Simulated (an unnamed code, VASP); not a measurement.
Two plane-wave programs on TiAl3

```
Ti Al
1.0
    -3.91052    0.00000    0.00000
     0.00000    3.91052    3.91052
     0.00000    3.91052   -3.91052
Ti Al
2 6
Direct
  0.00000 0.48325 0.48325
  0.00000 0.01675 0.01675
  0.50000 0.75000 0.75000
  0.50000 0.25000 0.25000
  0.50000 0.75000 0.25000
  0.50000 0.25000 0.75000
  0.00000 0.51128 0.98872
  0.00000 0.98872 0.51128
```

Change from the starting cell: mode 4 frozen in at -0.131 Å and mode 18 at +0.000 Å (largest displacements).

Alike in both runs: task single point; functional LDA; k mesh 10 × 8 × 8; occupations gaussian, width 0.15 eV; no spin polarisation.

```csv
,VASP,unnamed code
version,VASP 6.6.1,unnamed code
potentials or method,"VASP PAW LDA potentials, release 64 (Ti_sv, Al)","scalar-relativistic, plane waves, PAW"
plane-wave cutoff (eV),550,520
valence electrons in the cell,42,42
```

VASP gave:

- gap on the k mesh at the Fermi level (eV): none
- pressure (GPa): 0.7
- traceless stress, the component that is largest in VASP (GPa): 0.90
- rms of the force components (eV/Å): 0.215

Q: Which values does the unnamed code return?

A: gap on the k mesh at the Fermi level (eV): none; pressure (GPa): 0.5; traceless stress, the component that is largest in VASP (GPa): 0.90; rms of the force components (eV/Å): 0.214.

The unnamed code warns that its potentials were made for another functional, while VASP's fit it. LDA's correlation is that of Perdew and Zunger in VASP and of Perdew and Wang (1992) in the unnamed code. Atom by atom the forces differ by 0.001 eV/Å (rms over components). A gap of «none» marks a metal or a gap that the smearing closes.

How long it took:

|  | VASP | unnamed code |
| --- | --- | --- |
| wall time | not given | 18 s |
| run on | 4 cores (one MPI rank each) | 4 threads |
| processor | Intel Xeon 6975P-C (Granite Rapids) | Arm Neoverse N1 |
| launch command | `mpirun -np 4 vasp_std > vasp.out` | `dft run input.yaml --threads 4 --pin off --max-ram 8192MiB --backend cpu --events-out ev --progress --plain --runs-dir out` |

Each run was timed once on a host shared with other jobs, which can slow it. A run may also have computed things that aren't shown. The unnamed code was a development build.
